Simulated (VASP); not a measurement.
# Cl2 in VASP: single point with PBEsol

Aim: the single point of Cl2 with PBEsol.

Everything below comes from runs of VASP 6.6.1. Logs are shortened: lines on timing, memory, paths and dates and some standing lists are left out, and cuts for length are marked.

**1. The cell of the first run**

The cell holds a molecule in a box, 2 atoms: a = 10.000 Å, b = 10.500 Å, c = 11.000 Å, α = 90.00°, β = 90.00°, γ = 90.00°.

**2. Single point, PBEsol**

Contents of INCAR:

```
ALGO     = Normal         # electronic algorithm
EDIFF    = 1E-6           # SCF threshold, eV
ENCUT    = 400            # plane-wave cutoff, eV
GGA      = PS             # functional
GGA_COMPAT= False        
ISIF     = 2              # what is computed and relaxed
ISMEAR   = 0              # smearing method
LASPH    = True           # aspherical terms in the spheres
LCHARG   = True           # write CHGCAR
LELF     = True           # ELF
LREAL    = False          # projectors in reciprocal space
LVHAR    = True         
LWAVE    = False          # write WAVECAR
NBANDS   = 14             # bands
NELM     = 120            # most SCF steps
NELMDL   = -8           
PREC     = Accurate       # precision mode
SIGMA    = 0.01           # smearing width, eV
```

Contents of KPOINTS:

```
k-points
0
Gamma
  1 1 1
```

Contents of POSCAR:

```
Cl
1.0
   10.0000000000      0.0000000000      0.0000000000
    0.0000000000     10.5000000000      0.0000000000
    0.0000000000      0.0000000000     11.0000000000
Cl
2
Direct
    0.5000000000      0.5000000000      0.4096026189
    0.5000000000      0.5000000000      0.5903973811
```

Potentials or basis: VASP PAW PBE potentials, release 64 (Cl).

Command:

```bash
cat potpaw_PBE.64/Cl/POTCAR > POTCAR
mpirun -np 1 vasp_gam > vasp.out
```

OUTCAR:

```text
EDIFF = 1E-6
   ENCUT = 400
   GGA = PS
   ISIF = 2
   ISMEAR = 0
   LASPH = True
   LREAL = False
   NELM = 120
   NELMDL = -8
   PREC = Accurate

 ion  position               nearest neighbor table
   1  0.500  0.500  0.410-   2 1.99
   2  0.500  0.500  0.590-   1 1.99

  LATTYP: Found a simple orthorhombic cell.
 ALAT       =    10.0000000000
 B/A-ratio  =     1.0500000000
 C/A-ratio  =     1.1000000000

  Lattice vectors:

 A1 = (  10.0000000000,   0.0000000000,   0.0000000000)
 A2 = (   0.0000000000,  10.5000000000,   0.0000000000)
 A3 = (   0.0000000000,   0.0000000000,  11.0000000000)

Analysis of symmetry for initial positions (statically):
=====================================================================
 Subroutine PRICEL returns:
 Original cell was already a primitive cell.

 Routine SETGRP: Setting up the symmetry group for a
 simple orthorhombic supercell.

 Subroutine GETGRP returns: Found  8 space group operations
 (whereof  8 operations were pure point group operations)
 out of a pool of  8 trial point group operations.

The static configuration has the point symmetry D_2h.

Analysis of symmetry for dynamics (positions and initial velocities):
=====================================================================
 Subroutine PRICEL returns:
 Original cell was already a primitive cell.

 Routine SETGRP: Setting up the symmetry group for a
 simple orthorhombic supercell.

 Subroutine GETGRP returns: Found  8 space group operations
 (whereof  8 operations were pure point group operations)
 out of a pool of  8 trial point group operations.

The dynamic configuration has the point symmetry D_2h.

 Subroutine INISYM returns: Found  8 space group operations
 (whereof  8 operations are pure point group operations),
 and found     1 'primitive' translations

----------------------------------------------------------------------------------------

                                     Primitive cell

  volume of cell :    1155.0000

  direct lattice vectors                    reciprocal lattice vectors
    10.000000000  0.000000000  0.000000000     0.100000000  0.000000000  0.000000000
     0.000000000 10.500000000  0.000000000     0.000000000  0.095238095  0.000000000
     0.000000000  0.000000000 11.000000000     0.000000000  0.000000000  0.090909091

  length of vectors
    10.000000000 10.500000000 11.000000000     0.100000000  0.095238095  0.090909091

  position of ions in fractional coordinates (direct lattice)
     0.500000000  0.500000000  0.409602619
     0.500000000  0.500000000  0.590397381

  ion indices of the primitive-cell ions
   primitive index   ion index
                 1           1
                 2           2

----------------------------------------------------------------------------------------

 KPOINTS: k-points

Automatic generation of k-mesh.
 Grid dimensions read from file:
 generate k-points for:    1    1    1

 Generating k-lattice:

  Cartesian coordinates                     Fractional coordinates (reciprocal lattice)
     0.100000000  0.000000000  0.000000000     1.000000000  0.000000000  0.000000000
     0.000000000  0.095238095  0.000000000     0.000000000  1.000000000  0.000000000
     0.000000000  0.000000000  0.090909091     0.000000000  0.000000000  1.000000000

  Length of vectors
     0.100000000  0.095238095  0.090909091

  Shift w.r.t. Gamma in fractional coordinates (k-lattice)
     0.000000000  0.000000000  0.000000000

 Subroutine IBZKPT returns following result:
 ===========================================

 Found      1 irreducible k-points:

 Following reciprocal coordinates:
            Coordinates               Weight
  0.000000  0.000000  0.000000      1.000000
   k-points           NKPTS =      1   k-points in BZ     NKDIM =      1   number of bands    NBANDS=     14
   number of dos      NEDOS =    301   number of ions     NIONS =      2
   total plane-waves  NPLWV = 352800
   dimension x,y,z NGX =    70 NGY =   70 NGZ =   72
   dimension x,y,z NGXF=   140 NGYF=  140 NGZF=  144
   ions per type =               2
   NGX,Y,Z   is equivalent  to a cutoff of  11.64, 11.08, 10.88 a.u.
   NGXF,Y,Z  is equivalent  to a cutoff of  23.27, 22.17, 21.76 a.u.
 SYSTEM =  unknown system
   PREC   = accura    normal or accurate (medium, high low for compatibility)
   ISTART =      0    job   : 0-new  1-cont  2-samecut
   ICHARG =      2    charge: 1-file 2-atom 10-const
   ISPIN  =      1    spin polarized calculation?
   LNONCOLLINEAR =      F non collinear calculations
   LSORBIT =      F    spin-orbit coupling
   LASPH  =      T    aspherical Exc in radial PAW
   ENCUT  =  400.0 eV  29.40 Ry    5.42 a.u.  16.31 17.12 17.94*2*pi/ulx,y,z
   NELM   =    120;   NELMIN=  2; NELMDL= -8     # of ELM steps
   EDIFF  = 0.1E-05   stopping-criterion for ELM
   LREAL  =      F    real-space projection
   EDIFFG = 0.1E-04   stopping-criterion for IOM
   NSW    =      0    number of steps for IOM
   IBRION =     -1    ionic relax: 0-MD 1-quasi-New 2-CG
   NFREE  =      0    steps in history (QN), initial steepest desc. (CG)
   ISIF   =      2    stress and relaxation
   ISYM   =      2    0-nonsym 1-usesym 2-fastsym
   POTIM  = 0.5000    time-step for ionic-motion
   TEBEG  =    0.0;   TEEND  =   0.0 temperature during run
   PSTRESS=    0.0 pullay stress
   NELECT =      14.0000    total number of electrons
   NUPDOWN=      -1.0000    fix difference up-down
   EMIN   =  10.00;   EMAX   =-10.00  energy-range for DOS
   EFERMI =   0.00;   METHOD = LEGACY
   ISMEAR =     0;   SIGMA  =   0.01  broadening in eV -4-tet -1-fermi 0-gaus
   EFERMI_NEDOS =   21; number of points for ismear=-14 and -15
   IALGO  =     38    algorithm
   IMIX   =      4    mixing-type and parameters
     AMIX     =   0.40;   BMIX     =  1.00
     AMIX_MAG =   1.60;   BMIX_MAG =  1.00
  volume/ion in A,a.u.               =     577.50      3897.16
  Fermi-wavevector in a.u.,A,eV,Ry     =   0.376060  0.710650  1.924149  0.141421
  Thomas-Fermi vector in A             =   1.307622
   LORBIT       =      0    0 simple, 1 ext, 2 COOP (PROOUT), +10 PAW based schemes
   GGA     = PS    functional components
   LHFCALC =     F    Hartree Fock is set to
   AEXX    =    0.0000 exact exchange contribution
   IVDW    =     0    specifies the selected vdW correction
   LEPSILON=     F    determine dielectric tensor
   LRPA    =     F    only Hartree local field effects (RPA)
 non-spin polarized calculation
 Gauss-broadening in eV      SIGMA  =   0.01
  energy-cutoff  :      400.00
  volume of cell :     1155.00
 maximum number of plane-waves:     10477
 NGX is ok and might be reduce to    70

 number of electron      13.9999993 magnetization

 Free energy of the ion-electron system (eV)
  ---------------------------------------------------
  ext. energy  EPLUGINS =         0.00000000
  ---------------------------------------------------
  free energy    TOTEN  =        -3.84536766 eV

  energy without entropy =       -3.84536766  energy(sigma->0) =       -3.84536766

 E-fermi :  -6.8831     XC(G=0):  -0.8033

 val. band max:       -6.9352858468   @ k =   0.0000   0.0000   0.0000
 cond. band min:      -3.8719049062   @ k =   0.0000   0.0000   0.0000
 fundamental gap:      3.0633809406
 Fermi energy:        -6.8831020849

 k-point     1 :       0.0000    0.0000    0.0000
  band No.  band energies     occupation
      1     -23.2215      2.00000
      2     -18.8974      2.00000
      3     -11.6582      2.00000
      4      -9.6498      2.00000
      5      -9.6497      2.00000
      6      -6.9353      2.00000
      7      -6.9353      2.00000
      8      -3.8719      0.00000
      9      -0.2577      0.00000
     10       0.9358      0.00000
     11       1.0414      0.00000
     12       1.1422      0.00000
     13       1.2618      0.00000
     14       1.2800      0.00000

------------------------ aborting loop because EDIFF is reached ----------------------------------------

  FORCE on cell =-STRESS in cart. coord.  units (eV):
  Direction    XX          YY          ZZ          XY          YZ          ZX
  --------------------------------------------------------------------------------------
  -------------------------------------------------------------------------------------
  Total       -0.0154090     -0.0171892     -0.3610478     -0.0000000      0.0000000      0.0000000
  in kB       -0.0213748     -0.0238443     -0.5008334     -0.0000000      0.0000000      0.0000000
  external PRESSURE =      -0.1820175 kB  Pullay stress =       0.0000000 kB

 VOLUME and BASIS-vectors are now :
 -----------------------------------------------------------------------------
  energy-cutoff  :      400.00
  volume of cell :     1155.00
      direct lattice vectors                 reciprocal lattice vectors
    10.000000000  0.000000000  0.000000000     0.100000000  0.000000000  0.000000000
     0.000000000 10.500000000  0.000000000     0.000000000  0.095238095  0.000000000
     0.000000000  0.000000000 11.000000000     0.000000000  0.000000000  0.090909091

 POSITION                                       TOTAL-FORCE (eV/Angst)
 -----------------------------------------------------------------------------------
      5.00000      5.25000      4.50563         0.000000      0.000000      0.170002
      5.00000      5.25000      6.49437         0.000000     -0.000000     -0.170002
 -----------------------------------------------------------------------------------
    total drift:                                0.000000      0.000000      0.000000

  FREE ENERGIE OF THE ION-ELECTRON SYSTEM (eV)
  ---------------------------------------------------
  free  energy   TOTEN  =        -3.8453676631 eV

  energy  without entropy=       -3.8453676631  energy(sigma->0) =       -3.84536766
```

Run time: 70 s. Hardware: 1 thread of Intel Xeon (Emerald Rapids), shared host; peak memory 0.66 GiB.

What came out:

```yaml
Free_energy: -3.8454 eV
Largest_force: 0.170 eV/Å
Gap_between_the_frontier_levels: 3.06 eV
```

Forces in eV/Å, atoms in the order of the input:
```
Cl   0.000  0.000  0.170
Cl   0.000  0.000 -0.170
```

Caveat: the PAW data sets were made with another functional, which shifts forces and pressure a little.
